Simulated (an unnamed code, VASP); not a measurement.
**Ca8CO in VASP and in the unnamed code**

Contents of INCAR:

```
PREC = Accurate
ENCUT = 520
EDIFF = 1E-6
ISMEAR = 0
SIGMA = 0.1
LREAL = False
LASPH = True
NELM = 100
ALGO = Normal
ISIF = 2
LWAVE = False
LCHARG = True
LDIPOL = True
IDIPOL = 3
DIPOL = 0.5 0.5 0.309
GGA = PE
LELF = True
LVHAR = True
LVACPOTAV = True
NBANDS = 56
```

KPOINTS

```
regular mesh
0
Gamma
  6 6 1
```

The input POSCAR:

```
Ca8CO
1.0
    7.8132359319      0.0000000000      0.0000000000
   -3.9066179659      6.7664608028      0.0000000000
    0.0000000000      0.0000000000     21.1477493937
Ca C O
8 1 1
Direct
    0.3333333333      0.1666666667      0.1891454228
    0.3333333333      0.6666666667      0.1891454228
    0.8333333333      0.1666666667      0.1891454228
    0.8333333333      0.6666666667      0.1891454228
    0.1666666667      0.3333333333      0.3308980669
    0.1666666667      0.8333333333      0.3308980669
    0.6666666667      0.3333333333      0.3308980669
    0.6666666667      0.8333333333      0.3308980669
    0.3333333333      0.1666666667      0.4789043602
    0.3333333333      0.1666666667      0.5332836693
```

Input for the unnamed code:

```yaml
crystal:
  lattice:
    - [7.8132359319, 0.0, 0.0]
    - [-3.9066179659, 6.7664608028, 0.0]
    - [0.0, 0.0, 21.1477493937]
  atoms:
    - { symbol: Ca, position: [0.3333333333, 0.1666666667, 0.1891454228] }
    - { symbol: Ca, position: [0.3333333333, 0.6666666667, 0.1891454228] }
    - { symbol: Ca, position: [0.8333333333, 0.1666666667, 0.1891454228] }
    - { symbol: Ca, position: [0.8333333333, 0.6666666667, 0.1891454228] }
    - { symbol: Ca, position: [0.1666666667, 0.3333333333, 0.3308980669] }
    - { symbol: Ca, position: [0.1666666667, 0.8333333333, 0.3308980669] }
    - { symbol: Ca, position: [0.6666666667, 0.3333333333, 0.3308980669] }
    - { symbol: Ca, position: [0.6666666667, 0.8333333333, 0.3308980669] }
    - { symbol: C, position: [0.3333333333, 0.1666666667, 0.4789043602] }
    - { symbol: O, position: [0.3333333333, 0.1666666667, 0.5332836693] }
basis:
  ecutwfc: 420
kpoints:
  mp_grid: { grid: [6, 6, 1] }
hamiltonian:
  xc: pbe
scf:
  occupations: { method: gaussian, width: 0.1 }
output:
  forces: true
  eigenvalues: true
efield:
  axis: 3
  dipole_correction: true
  ramp_width: 0.04
```

Alike in both runs: task single point; functional PBE; k mesh 6 × 6 × 1; occupations gaussian, width 0.1 eV; no spin polarisation.

```csv
,VASP,unnamed code
version,VASP 6.6.1,unnamed code
potentials or method,"VASP PAW PBE potentials, release 64 (Ca_sv, C, O)","scalar-relativistic, plane waves, PAW"
plane-wave cutoff (eV),520,420
valence electrons in the cell,90,90
```

```tsv
	VASP	unnamed code	unnamed code less VASP
gap on the k mesh at the Fermi level (eV)	none	none	-
rms of the force components (eV/Å)	0.108	0.127	+0.0188
work function, face that differs most (eV)	3.15	3.14	-0.017
```

Atom by atom the forces differ by 0.221 eV/Å (rms over components). A gap of «none» marks a metal or a gap that the smearing closes. One of these differences is far larger than is usual between the two programs; its cause wasn't traced. The unnamed code's warnings: vacuum density over bound.

Noted on VASP's run: the standard files for N, O and F lose accuracy on very short bonds.

Time and hardware:

- unnamed code: 8.2 s of wall time on 4 threads of an AMD EPYC 9B14 (Zen 4), started by `dft run input.yaml --threads 4 --pin off --max-ram 12288MiB --backend cpu --events-out ev --progress --plain --runs-dir out`.

Each time is that of a single run on a host shared with other jobs, which can slow it. A time includes anything else that the run computed. The unnamed code was a development build. These times show the scale of the cost.
